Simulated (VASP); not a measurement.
Runs of VASP 6.6.1 on Cs. The structure is that of space group Im-3m (No. 229), or close to it. The cells are those of the table. 

```csv
task,cell,k mesh,gap on the mesh (eV),pressure (GPa)
relaxation of cell and atoms,"relaxed to 4 GPa from a = 4.030 Å, angles 109.5°, 1 atom",12 × 12 × 12,none,4.0
single point,"a = 4.442 Å, angles 109.5°, 1 atom",10 × 10 × 10,none,2.0
single point,"a = 4.442 Å, angles 109.5°, 1 atom",12 × 12 × 12,none,2.0
single point,"a = 4.226 Å, angles 109.5°, 1 atom",12 × 12 × 12,none,(a)
single point,"a = 5.201 Å, angles 109.5°, 1 atom",12 × 12 × 12,none,0.0
```

Alike in all rows: level PBEsol; potentials or basis VASP PAW PBE potentials, release 64 (Cs_sv); no spin polarisation; cutoff (eV) 500; smearing gaussian 0.1 eV.

Task: Estimate the missing entries.

Result: (a) 3.0.

Caveats: the PAW data sets were made with another functional, which shifts forces and pressure a little; spin-orbit coupling is left out, which moves the levels of the heavy elements; the cell is relaxed towards a set pressure, so the run minimises the enthalpy, not the energy (at least some runs).

A k mesh can miss the band edges, and the runs leave out spin-orbit coupling on Cs.

A gap of «none» marks levels without a gap at the run's occupations.

Wall-clock times: PBEsol single point (4 runs), 13 to 26 s each; PBEsol cell relaxation, 31 s. They ran on one MPI rank of Intel Xeon (Emerald Rapids) or Intel Xeon 8481C. Launch command: `mpirun -np 1 vasp_std > vasp.out`. This isn't a like-for-like benchmark. The hosts were shared with other jobs.
